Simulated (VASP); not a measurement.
# Mg2ZnTeS2 (Imm2) in VASP: single point with PBE

Aim: the single point of Mg2ZnTeS2 with PBE.

Program: VASP 6.6.1. These are calculated values, not measurements. Logs are shortened: lines on timing, memory, paths and dates and some standing lists are left out, and cuts for length are marked.

### Step 1. The cell of the first run

Symmetry: Imm2, No. 44, orthorhombic system. Conventional cell: a = 4.189 Å, b = 12.315 Å, c = 5.870 Å, α = 90.00°, β = 90.00°, γ = 90.00°. Mg (site symmetry m) has 3 S at 2.48 to 2.49 Å and 1 Te at 2.81 Å within 3.3 Å. Within 3.1 Å of Zn (site symmetry mm2) lie 2 S at 2.38 Å and 2 Te at 2.64 Å. Te (site symmetry mm2) has 2 Zn at 2.64 Å and 2 Mg at 2.81 Å within 3.5 Å. S (site symmetry m) has 1 Zn at 2.38 Å and 3 Mg at 2.48 to 2.49 Å within 3.1 Å.

### Step 2. Single point, PBE

Input file INCAR:

```
SYSTEM = Mg2ZnTeS2
  ALGO = Normal
  EDIFF = 1E-6
  ENCUT = 600
  GGA = PE
  GGA_COMPAT = .FALSE.
  ISIF = 2
  ISMEAR = 0
  LASPH = .TRUE.
  LCHARG = .FALSE.
  LREAL = .FALSE.
  LWAVE = .FALSE.
  NBANDS = 26
  NELM = 120
  PREC = Accurate
  SIGMA = 0.15
```

Input file KPOINTS:

```
k-points
0
G
  4 4 4
  0 0 0
```

Input file POSCAR:

```
Mg2ZnTeS2
1.0
   -2.0944240971      6.1574147232      2.9351394214
    2.0944240971     -6.1574147232      2.9351394214
    2.0944240971      6.1574147232     -2.9351394214
Mg Zn Te S
2 1 1 2
Direct
    0.3444829656      0.0251233465      0.3193596191
    0.7057637274      0.0251233465      0.6806403809
   -0.0393566767     -0.0393566767      0.0000000000
    0.2339365968      0.7339365968      0.5000000000
    0.9184344531      0.7525866935      0.1658477597
    0.5867389338      0.7525866935      0.8341522403
```

Potentials or basis: VASP PAW PBE potentials, release 64 (Mg, Zn, Te, S).

Run with:

```
$ cat potpaw_PBE.64/Mg/POTCAR potpaw_PBE.64/Zn/POTCAR potpaw_PBE.64/Te/POTCAR potpaw_PBE.64/S/POTCAR > POTCAR
$ mpirun -np 1 vasp_std > vasp.out
```

OUTCAR:

```text
SYSTEM = Mg2ZnTeS2
   EDIFF = 1E-6
   ENCUT = 600
   GGA = PE
   ISIF = 2
   ISMEAR = 0
   LASPH = .TRUE.
   LREAL = .FALSE.
   NELM = 120
   PREC = Accurate

 ion  position               nearest neighbor table
   1  0.344  0.025  0.319-   5 2.48   6 2.49   6 2.49   4 2.81
   2  0.706  0.025  0.681-   6 2.48   5 2.49   5 2.49   4 2.81
   3  0.961  0.961  0.000-   5 2.38   6 2.38   4 2.64   4 2.64
   4  0.234  0.734  0.500-   3 2.64   3 2.64   2 2.81   1 2.81
   5  0.918  0.753  0.166-   3 2.38   1 2.48   2 2.49   2 2.49
   6  0.587  0.753  0.834-   3 2.38   2 2.48   1 2.49   1 2.49

  LATTYP: Found a body centered orthorhombic cell.
 ALAT       =     4.1888481942
 B/A-ratio  =     1.4014064417
 C/A-ratio  =     2.9399082696

  Lattice vectors:

 A1 = (  -2.0944240971,   6.1574147232,  -2.9351394214)
 A2 = (   2.0944240971,   6.1574147232,   2.9351394214)
 A3 = (   2.0944240971,  -6.1574147232,  -2.9351394214)

Analysis of symmetry for initial positions (statically):
=====================================================================
 Subroutine PRICEL returns:
 Original cell was already a primitive cell.

 Routine SETGRP: Setting up the symmetry group for a
 body centered orthorhombic supercell.

 Subroutine GETGRP returns: Found  4 space group operations
 (whereof  4 operations were pure point group operations)
 out of a pool of  8 trial point group operations.

The static configuration has the point symmetry C_2v.

Analysis of symmetry for dynamics (positions and initial velocities):
=====================================================================
 Subroutine PRICEL returns:
 Original cell was already a primitive cell.

 Routine SETGRP: Setting up the symmetry group for a
 body centered orthorhombic supercell.

 Subroutine GETGRP returns: Found  4 space group operations
 (whereof  4 operations were pure point group operations)
 out of a pool of  8 trial point group operations.

The dynamic configuration has the point symmetry C_2v.

 Subroutine INISYM returns: Found  4 space group operations
 (whereof  4 operations are pure point group operations),
 and found     1 'primitive' translations

----------------------------------------------------------------------------------------

                                     Primitive cell

  volume of cell :     151.4090

  direct lattice vectors                    reciprocal lattice vectors
    -2.094424097  6.157414723  2.935139421     0.000000000  0.081202911  0.170349659
     2.094424097 -6.157414723  2.935139421     0.238729110  0.000000000  0.170349659
     2.094424097  6.157414723 -2.935139421     0.238729110  0.081202911  0.000000000

  length of vectors
     7.135503612  7.135503612  7.135503612     0.188713855  0.293275628  0.252161656

  position of ions in fractional coordinates (direct lattice)
     0.344482966  0.025123347  0.319359619
     0.705763727  0.025123347  0.680640381
     0.960643323  0.960643323  0.000000000
     0.233936597  0.733936597  0.500000000
     0.918434453  0.752586693  0.165847760
     0.586738934  0.752586693  0.834152240

  ion indices of the primitive-cell ions
   primitive index   ion index
                 1           1
                 2           2
                 3           3
                 4           4
                 5           5
                 6           6

----------------------------------------------------------------------------------------

 KPOINTS: k-points

Automatic generation of k-mesh.
 Grid dimensions read from file:
 generate k-points for:    4    4    4

 Generating k-lattice:

  Cartesian coordinates                     Fractional coordinates (reciprocal lattice)
     0.000000000  0.020300728  0.042587415     0.250000000  0.000000000  0.000000000
     0.059682277  0.000000000  0.042587415     0.000000000  0.250000000  0.000000000
     0.059682277  0.020300728  0.000000000     0.000000000  0.000000000  0.250000000

  Length of vectors
     0.047178464  0.073318907  0.063040414

  Shift w.r.t. Gamma in fractional coordinates (k-lattice)
     0.000000000  0.000000000  0.000000000

 Subroutine IBZKPT returns following result:
 ===========================================

 Found     18 irreducible k-points:

 Following reciprocal coordinates:
            Coordinates               Weight
  0.000000  0.000000  0.000000      1.000000
  0.250000 -0.000000  0.000000      4.000000
  0.500000 -0.000000  0.000000      2.000000
 -0.000000  0.250000  0.000000      4.000000
  0.250000  0.250000  0.000000      8.000000
  0.500000  0.250000  0.000000      8.000000
[... 10 lines left out ...]
 -0.250000 -0.250000  0.250000      2.000000
  0.500000  0.500000  0.500000      1.000000
   k-points           NKPTS =     18   k-points in BZ     NKDIM =     18   number of bands    NBANDS=     26
   number of dos      NEDOS =    301   number of ions     NIONS =      6
   total plane-waves  NPLWV = 216000
   dimension x,y,z NGX =    60 NGY =   60 NGZ =   60
   dimension x,y,z NGXF=   120 NGYF=  120 NGZF=  120
   ions per type =               2   1   1   2
   NGX,Y,Z   is equivalent  to a cutoff of  13.98, 13.98, 13.98 a.u.
   NGXF,Y,Z  is equivalent  to a cutoff of  27.96, 27.96, 27.96 a.u.
 SYSTEM =  Mg2ZnTeS2
   PREC   = accura    normal or accurate (medium, high low for compatibility)
   ISTART =      0    job   : 0-new  1-cont  2-samecut
   ICHARG =      2    charge: 1-file 2-atom 10-const
   ISPIN  =      1    spin polarized calculation?
   LNONCOLLINEAR =      F non collinear calculations
   LSORBIT =      F    spin-orbit coupling
   LASPH  =      T    aspherical Exc in radial PAW
   ENCUT  =  600.0 eV  44.10 Ry    6.64 a.u.  14.25 14.25 14.25*2*pi/ulx,y,z
   NELM   =    120;   NELMIN=  2; NELMDL= -5     # of ELM steps
   EDIFF  = 0.1E-05   stopping-criterion for ELM
   LREAL  =      F    real-space projection
   EDIFFG = 0.1E-04   stopping-criterion for IOM
   NSW    =      0    number of steps for IOM
   IBRION =     -1    ionic relax: 0-MD 1-quasi-New 2-CG
   NFREE  =      0    steps in history (QN), initial steepest desc. (CG)
   ISIF   =      2    stress and relaxation
   ISYM   =      2    0-nonsym 1-usesym 2-fastsym
   POTIM  = 0.5000    time-step for ionic-motion
   TEBEG  =    0.0;   TEEND  =   0.0 temperature during run
   PSTRESS=    0.0 pullay stress
   NELECT =      34.0000    total number of electrons
   NUPDOWN=      -1.0000    fix difference up-down
   EMIN   =  10.00;   EMAX   =-10.00  energy-range for DOS
   EFERMI =   0.00;   METHOD = LEGACY
   ISMEAR =     0;   SIGMA  =   0.15  broadening in eV -4-tet -1-fermi 0-gaus
   EFERMI_NEDOS =   21; number of points for ismear=-14 and -15
   IALGO  =     38    algorithm
   IMIX   =      4    mixing-type and parameters
     AMIX     =   0.40;   BMIX     =  1.00
     AMIX_MAG =   1.60;   BMIX_MAG =  1.00
  volume/ion in A,a.u.               =      25.23       170.29
  Fermi-wavevector in a.u.,A,eV,Ry     =   0.995063  1.880396 13.471812  0.990150
  Thomas-Fermi vector in A             =   2.127057
   LORBIT       =      0    0 simple, 1 ext, 2 COOP (PROOUT), +10 PAW based schemes
   GGA     = PE    functional components
   LHFCALC =     F    Hartree Fock is set to
   AEXX    =    0.0000 exact exchange contribution
   IVDW    =     0    specifies the selected vdW correction
   LEPSILON=     F    determine dielectric tensor
   LRPA    =     F    only Hartree local field effects (RPA)
 non-spin polarized calculation
 Gauss-broadening in eV      SIGMA  =   0.15
  energy-cutoff  :      600.00
  volume of cell :      151.41
 maximum number of plane-waves:      5079
 NGX is ok and might be reduce to    60

 number of electron      33.9999999 magnetization

 Free energy of the ion-electron system (eV)
  ---------------------------------------------------
  ext. energy  EPLUGINS =         0.00000000
  ---------------------------------------------------
  free energy    TOTEN  =       -21.73977557 eV

  energy without entropy =      -21.73977557  energy(sigma->0) =      -21.73977557

 E-fermi :   3.0188     XC(G=0):  -8.5163

 val. band max:        2.3985208779   @ k =   0.5000   0.5000   0.5000
 cond. band min:       4.2667316142   @ k =   0.0000   0.0000   0.0000
 fundamental gap:      1.8682107363
 Fermi energy:         3.0187954870

 k-point     1 :       0.0000    0.0000    0.0000
  band No.  band energies     occupation
      1     -10.0600      2.00000
      2      -9.4977      2.00000
      3      -7.8068      2.00000
      4      -3.9503      2.00000
      5      -3.9009      2.00000
      6      -3.8794      2.00000
[... 18 lines left out ...]
     25       8.9949      0.00000
     26       9.5127      0.00000

 k-point     2 :       0.2500   -0.0000    0.0000
  band No.  band energies     occupation
      1      -9.9695      2.00000
      2      -9.5642      2.00000
      3      -7.8650      2.00000
      4      -3.9529      2.00000
      5      -3.9270      2.00000
      6      -3.8933      2.00000
[... 18 lines left out ...]
     25       8.7839      0.00000
     26       9.1129      0.00000

 k-point     3 :       0.5000   -0.0000    0.0000
  band No.  band energies     occupation
      1      -9.8249      2.00000
      2      -9.6799      2.00000
      3      -7.9320      2.00000
      4      -3.9705      2.00000
      5      -3.9555      2.00000
      6      -3.8981      2.00000
[... 18 lines left out ...]
     25       8.6069      0.00000
     26       9.0271      0.00000

 k-point     4 :      -0.0000    0.2500    0.0000
  band No.  band energies     occupation
      1      -9.8514      2.00000
      2      -9.5014      2.00000
      3      -7.6948      2.00000
      4      -3.9516      2.00000
      5      -3.8851      2.00000
      6      -3.8513      2.00000
[... 18 lines left out ...]
     25       8.7506      0.00000
     26       9.3932      0.00000

 k-point     5 :       0.2500    0.2500    0.0000
  band No.  band energies     occupation
      1      -9.7351      2.00000
      2      -9.5945      2.00000
      3      -7.7409      2.00000
      4      -3.9490      2.00000
      5      -3.9102      2.00000
      6      -3.8585      2.00000
[... 18 lines left out ...]
     25       8.7296      0.00000
     26       9.1786      0.00000

 k-point     6 :       0.5000    0.2500    0.0000
  band No.  band energies     occupation
      1      -9.7969      2.00000
      2      -9.5497      2.00000
      3      -7.7231      2.00000
      4      -3.9550      2.00000
      5      -3.9085      2.00000
      6      -3.8604      2.00000
[... 253 lines left out ...]
 k-point    15 :       0.2500   -0.2500    0.2500
  band No.  band energies     occupation
      1      -9.9846      2.00000
      2      -9.5676      2.00000
      3      -7.8524      2.00000
      4      -3.9501      2.00000
      5      -3.9327      2.00000
      6      -3.8998      2.00000
[... 18 lines left out ...]
     25       8.6377      0.00000
     26       8.7316      0.00000

 k-point    16 :       0.5000   -0.2500    0.2500
  band No.  band energies     occupation
      1      -9.8548      2.00000
      2      -9.6680      2.00000
      3      -7.9204      2.00000
      4      -3.9566      2.00000
      5      -3.9526      2.00000
      6      -3.9295      2.00000
[... 18 lines left out ...]
     25       8.7845      0.00000
     26       8.8568      0.00000

 k-point    17 :      -0.2500   -0.2500    0.2500
  band No.  band energies     occupation
      1      -9.8278      2.00000
      2      -9.6763      2.00000
      3      -7.9334      2.00000
      4      -3.9555      2.00000
      5      -3.9514      2.00000
      6      -3.9209      2.00000
[... 18 lines left out ...]
     25       8.8507      0.00000
     26       9.3846      0.00000

 k-point    18 :       0.5000    0.5000    0.5000
  band No.  band energies     occupation
      1      -9.8597      2.00000
      2      -9.6868      2.00000
      3      -7.8984      2.00000
      4      -3.9701      2.00000
      5      -3.9498      2.00000
      6      -3.9091      2.00000
[... 18 lines left out ...]
     25       8.6468      0.00000
     26       8.7688      0.00000

------------------------ aborting loop because EDIFF is reached ----------------------------------------

  FORCE on cell =-STRESS in cart. coord.  units (eV):
  Direction    XX          YY          ZZ          XY          YZ          ZX
  --------------------------------------------------------------------------------------
  -------------------------------------------------------------------------------------
  Total       -0.0379033      0.0234403      0.0170460      0.0000000      0.0000000      0.0000000
  in kB       -0.4010847      0.2480404      0.1803769      0.0000000      0.0000000      0.0000000
  external PRESSURE =       0.0091109 kB  Pullay stress =       0.0000000 kB

 VOLUME and BASIS-vectors are now :
 -----------------------------------------------------------------------------
  energy-cutoff  :      600.00
  volume of cell :      151.41
      direct lattice vectors                 reciprocal lattice vectors
    -2.094424097  6.157414723  2.935139421     0.000000000  0.081202911  0.170349659
     2.094424097 -6.157414723  2.935139421     0.238729110  0.000000000  0.170349659
     2.094424097  6.157414723 -2.935139421     0.238729110  0.081202911  0.000000000

 POSITION                                       TOTAL-FORCE (eV/Angst)
 -----------------------------------------------------------------------------------
     -0.00000      3.93286      0.14748        -0.000000     -0.004475      0.000073
      0.00000      8.38197      0.14748        -0.000000      0.004475      0.000073
      0.00000      0.00000      5.63924        -0.000000      0.000000     -0.004960
      2.09442      0.00000      1.37327         0.000000      0.000000      0.051057
      0.00000      2.04239      4.41789        -0.000000      0.016021     -0.023122
      2.09442      4.11503      1.48275         0.000000     -0.016021     -0.023122
 -----------------------------------------------------------------------------------
    total drift:                                0.000000     -0.000000      0.000252

  FREE ENERGIE OF THE ION-ELECTRON SYSTEM (eV)
  ---------------------------------------------------
  free  energy   TOTEN  =       -21.7397755736 eV

  energy  without entropy=      -21.7397755736  energy(sigma->0) =      -21.73977557
```

Run time: 2.2 min. Hardware: 1 thread of Intel Xeon 8481C, shared host; peak memory 0.52 GiB.

Results:

- Free energy: -21.7398 eV
- Pressure: 0.0 GPa
- Largest force: 0.051 eV/Å
- Band gap on the k mesh: 1.87 eV (least direct gap 1.96 eV)

Forces in eV/Å, atoms in the order of the input:
```
Mg   0.000 -0.004  0.000
Mg   0.000  0.004  0.000
Zn   0.000  0.000 -0.005
Te   0.000  0.000  0.051
S    0.000  0.016 -0.023
S    0.000 -0.016 -0.023
```

Levels at points of the mesh, in eV from the valence-band top:
| k point | band 13 | band 14 | band 15 | band 16 | band 17 | band 18 | band 19 | band 20 | band 21 | band 22 |
| --- | --- | --- | --- | --- | --- | --- | --- | --- | --- | --- |
| (0.00, 0.00, 0.00) | -2.17 | -2.00 | -0.66 | -0.54 | -0.10 | 1.87 | 3.66 | 3.78 | 5.27 | 5.79 |
| (0.50, 0.00, 0.00) | -1.97 | -1.94 | -1.14 | -0.93 | -0.22 | 2.93 | 3.66 | 4.03 | 4.93 | 5.26 |
| (0.00, 0.50, 0.00) | -2.61 | -2.26 | -1.56 | -1.13 | -0.94 | 2.86 | 4.43 | 4.55 | 5.22 | 5.42 |
| (0.50, 0.50, 0.00) | -2.54 | -2.12 | -2.03 | -1.65 | -1.06 | 2.61 | 3.30 | 4.38 | 4.40 | 4.73 |
| (0.50, 0.50, 0.50) | -2.17 | -1.78 | -1.69 | -1.14 | 0.00 | 2.55 | 3.28 | 4.02 | 4.21 | 5.36 |

Caveat: spin-orbit coupling is left out, which moves the levels of the heavy elements. A k mesh can miss the band edges.
